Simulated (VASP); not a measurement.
Wanted: the native input for a VASP 6.6.1 run.

```
Task                   : single point
Functional             : LDA
Potentials or basis    : VASP PAW LDA potentials, release 64 (Ta_pv, Se)
Cutoff                 : 400 eV
k mesh                 : 11 × 11 × 1
Occupations            : fermi-dirac, width 0.02 eV
Spin                   : no spin polarisation
Dipole correction      : no
Further INCAR settings : ALGO = Normal; EDIFF = 1e-06; NBANDS = 18; NELMDL = -8
```

The structure of TaSe2 lies in POSCAR:

```
TaSe2
1.0
    3.5098476785      0.0000000000      0.0000000000
   -1.7549238393      3.0396172530      0.0000000000
    0.0000000000      0.0000000000     18.2550181110
Ta Se
1 2
Direct
    0.0000000000      0.0000000000      0.5000000000
    0.3333333300      0.6666666700      0.5891540600
    0.6666666700      0.3333333300      0.4108459400
```

These files were run (other wordings do the same):

INCAR

```
PREC = Accurate
ENCUT = 400
EDIFF = 1E-6
ISMEAR = -1
SIGMA = 0.02
LREAL = False
LASPH = True
NELM = 120
ALGO = Normal
ISIF = 2
LWAVE = False
LCHARG = True
LELF = True
LVHAR = True
NBANDS = 18
GGA_COMPAT = False
NELMDL = -8
```

KPOINTS

```
regular mesh
0
Gamma
  11 11 1
```

Potentials or basis: VASP PAW LDA potentials, release 64 (Ta_pv, Se).

Launch:

```sh
$ cat potpaw_LDA.64/Ta_pv/POTCAR potpaw_LDA.64/Se/POTCAR > POTCAR
$ mpirun -np 1 vasp_std > vasp.out
```

Results of the run:

| Quantity | Value |
| --- | --- |
| Largest force | 0.324 eV/Å |
| Band gap on the k mesh | zero (an odd number of electrons rules out a gap without spin polarisation) |

Caveat: there is no dipole correction, which matters where the two faces differ; spin-orbit coupling is left out, which moves the levels of the heavy elements; an odd number of electrons without spin polarisation forces a metal; a magnetic or distorted state may lie lower.

Wall time 45 s on 1 thread of Intel Xeon 8481C, on a shared host, peak memory 0.21 GiB.
